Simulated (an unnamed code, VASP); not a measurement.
One calculation of LaNiI, two programs

```
CELL_PARAMETERS angstrom
3.97361 0.00000 0.00000
0.00000 3.97361 0.00000
0.00000 0.00000 5.38733
ATOMIC_POSITIONS crystal
La 0.00000 0.00000 0.00000
Ni 0.50000 0.50000 0.00000
I 0.50000 0.50000 0.50000
```

Alike in both runs: functional PBE; k mesh 12 × 12 × 8; occupations gaussian, width 0.1 eV; no spin polarisation.

The unnamed code relaxed the structure, and its values are those at the end. VASP's run is a single point on that final structure, the one shown.

```csv
,VASP,unnamed code
version,VASP 6.6.1,unnamed code
potentials or method,"VASP PAW PBE potentials, release 64 (La, Ni, I)","scalar-relativistic, plane waves, PAW"
plane-wave cutoff (eV),520,420
valence electrons in the cell,28,46
```

VASP gave:

| Quantity | Value |
| --- | --- |
| gap on the k mesh at the Fermi level (eV) | none |
| pressure (GPa) | -0.4 |

Problem. Estimate the unnamed code's values.

Solution. gap on the k mesh at the Fermi level (eV): none; pressure (GPa): 0.0.

A gap of «none» marks a metal or a gap that the smearing closes. VASP's potentials hold 28 valence electrons a cell and the unnamed code's 46, so a difference there can come from the potentials and not from the codes.

Spin-orbit coupling is off throughout.

Cost of the runs:

|  | unnamed code | VASP |
| --- | --- | --- |
| wall time | 122 s | not given |
| run on | 1 thread | 1 core |
| processor | Arm Neoverse V2 | virtual AMD Turin |
| launch command | `dft run input.yaml --threads 1 --pin off --max-ram 2560MiB --backend cpu --events-out ev --progress --plain --runs-dir out` | `mpirun -np 1 vasp_std > vasp.out` |

Each run was timed once on a shared host, so it is rough. The unnamed code's time covers its whole relaxation, of 5 steps. The unnamed code was a development build.
